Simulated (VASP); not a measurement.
Set up this calculation in VASP 6.6.1, as the native input.

* Task: electric field gradients
* Functional: PBEsol
* Potentials or basis: VASP PAW PBE potentials, release 64 (Bi_d, Te)
* Cutoff: 520 eV
* k mesh: 7 × 7 × 7
* Occupations: fermi-dirac, width 0.08 eV
* Spin: no spin polarisation
* Dipole correction: no
* Further INCAR settings: ALGO = Normal; EDIFF = 1e-08; NBANDS = 32

The structure of Bi2Te3 lies in POSCAR:

```
Bi2Te3
1.0
    2.0786825638      1.1425427571     10.1310786998
   -2.3073185530      1.1864027683     10.1749387110
   -0.0763341108     -2.6339156254     10.1909925892
Bi Te
2 3
Direct
    0.4000000000      0.4000000000      0.4000000000
    0.6000000000      0.6000000000      0.6000000000
    0.0000000000      0.0000000000      0.0000000000
    0.2095000000      0.2095000000      0.2095000000
    0.7905000000      0.7905000000      0.7905000000
```

This cell differs from its parent crystal: equal xy, yz and zx shear strains of -2 %.

The input as run:

INCAR

```
ALGO = Normal
EDIFF = 1E-8
ENCUT = 520
GGA = PS
ISIF = 2
ISMEAR = -1
KPAR = 4
LASPH = True
LCHARG = False
LEFG = True
LREAL = False
LWAVE = False
NBANDS = 32
NELM = 80
PREC = Accurate
SIGMA = 0.08
```

KPOINTS

```
k-points
0
Gamma
  7 7 7
```

Potentials or basis: VASP PAW PBE potentials, release 64 (Bi_d, Te).

Run with:

```console
$ cat potpaw_PBE.64/Bi_d/POTCAR potpaw_PBE.64/Te/POTCAR > POTCAR
$ mpirun -np 4 vasp_std > vasp.out
```

It gave:

```yaml
Pressure: -0.5 GPa
Largest_force: 0.176 eV/Å
Band_gap_on_the_k_mesh: 0.21 eV
Largest_electric_field_gradient_by_atom: Bi -52.1; Te +94.2, -25.6 (each value once) V/Å²
```

Caveat: the cell differs from its parent crystal (equal xy, yz and zx shear strains of -2 %); without QUAD_EFG the Cq values of the log hold for a quadrupole moment of 1 mb, not for the nuclei; the PAW data sets were made with another functional, which shifts forces and pressure a little; spin-orbit coupling is left out, which moves the levels of the heavy elements.

It took 39 min on 4 MPI ranks on Oxide Virtual Turin-like Processor (shared host), peak memory 1.5 GiB a rank.
